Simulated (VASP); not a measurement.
Wanted: the native input for a VASP 6.6.1 run.

| Item | Value |
| --- | --- |
| Task | single point |
| Functional | PBE |
| Potentials or basis | VASP PAW PBE potentials, release 64 (Ba_sv, O) |
| Cutoff | 520 eV |
| k mesh | 14 × 14 × 14 |
| Occupations | fermi-dirac, width 0.0612256 eV |
| Spin | no spin polarisation |
| Dipole correction | no |
| Further INCAR settings | ALGO = Normal; EDIFF = 1e-07; NBANDS = 20 |

The structure of Ba2O (antifluorite type) lies in POSCAR:

```
Ba2O
1.0
    0.0000000000      3.4841960964      3.4841960964
    3.4841960964      0.0000000000      3.4841960964
    3.4841960964      3.4841960964      0.0000000000
Ba O
2 1
Direct
    0.2500000000      0.2500000000      0.2500000000
    0.7500000000      0.7500000000      0.7500000000
    0.0000000000      0.0000000000      0.0000000000
```

One way to write it, as run:

INCAR

```
ALGO     = Normal         # electronic algorithm
EDIFF    = 1E-7           # SCF threshold, eV
ENCUT    = 520            # plane-wave cutoff, eV
GGA      = PE             # functional
ISIF     = 2              # what is computed and relaxed
ISMEAR   = -1             # smearing method
LASPH    = T              # aspherical terms in the spheres
LCHARG   = F              # write CHGCAR
LREAL    = F              # projectors in reciprocal space
LWAVE    = F              # write WAVECAR
NBANDS   = 20             # bands
NELM     = 100            # most SCF steps
PREC     = Accurate       # precision mode
SIGMA    = 0.06122561905347299 # smearing width, eV
```

KPOINTS

```
k-points
0
Gamma
  14 14 14
```

Potentials or basis: VASP PAW PBE potentials, release 64 (Ba_sv, O).

Command:

```bash
$ cat potpaw_PBE.64/Ba_sv/POTCAR potpaw_PBE.64/O/POTCAR > POTCAR
$ mpirun -np 1 vasp_std > vasp.out
```

Results of the run:

The pressure is -0.6 GPa. The band gap on the k mesh is zero (bands 13 and 14 overlap by 0.48 eV).

Caveat: spin-orbit coupling is left out, which moves the levels of the heavy elements.

Run time: 3.2 min on 1 thread of Oxide Virtual Turin-like Processor, with other jobs on the host, peak memory 0.31 GiB.
